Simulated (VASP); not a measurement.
# CdTeH2: single point with PBE+D3(BJ)

Slab: CdTeH2, a slab with vacuum.

```
Cd Te H
1.0
     4.67955    0.00000    0.00000
    -2.33977    4.05261    0.00000
     0.00000    0.00000   18.52995
Cd Te H
1 1 2
Direct
  0.33333 0.66667 0.24447
  0.66667 0.33333 0.21587
  0.94331 0.05669 0.43875
  0.05669 0.94331 0.43875
```

```
Program                : VASP 6.6.1
Task                   : single point
Functional             : PBE
Dispersion             : D3(BJ)
Potentials or basis    : VASP PAW PBE potentials, release 64 (Cd, Te, H)
Cutoff                 : 400 eV
k mesh                 : 6 × 6 × 1
Occupations            : gaussian, width 0.05 eV
Spin                   : no spin polarisation
Dipole correction      : yes
Further INCAR settings : ALGO = Normal; EDIFF = 1e-06; NBANDS = 18; NELMDL = -8
```

```
Largest force              : 3.401 eV/Å
Band gap on the k mesh     : 1.28 eV, direct
Dispersion energy per atom : -0.089 eV
```

Forces in eV/Å, atoms in the order of the input:
```
Cd   0.002 -0.001  0.032
Te   0.003 -0.002  0.005
H    2.940 -1.698 -0.019
H   -2.946  1.701 -0.018
```

Levels at points of the mesh, in eV from the valence-band top:
```tsv
k point	band 7	band 8	band 9	band 10	band 11	band 12	band 13	band 14
(0.00, 0.00, 0.00)	-4.78	-1.33	0.00	0.00	1.28	4.52	4.75	5.32
(0.50, 0.00, 0.00)	-4.64	-3.68	-1.08	-0.35	2.52	3.56	4.59	6.54
(0.50, 0.50, 0.00)	-4.62	-3.68	-1.08	-0.35	2.49	3.43	4.03	6.78
```

Wall time 51 s on 1 thread of AMD EPYC 9R45 96-Core Processor (Zen 5), on a shared host, peak memory 0.35 GiB.

Caveat: spin-orbit coupling is left out, which moves the levels of the heavy elements.
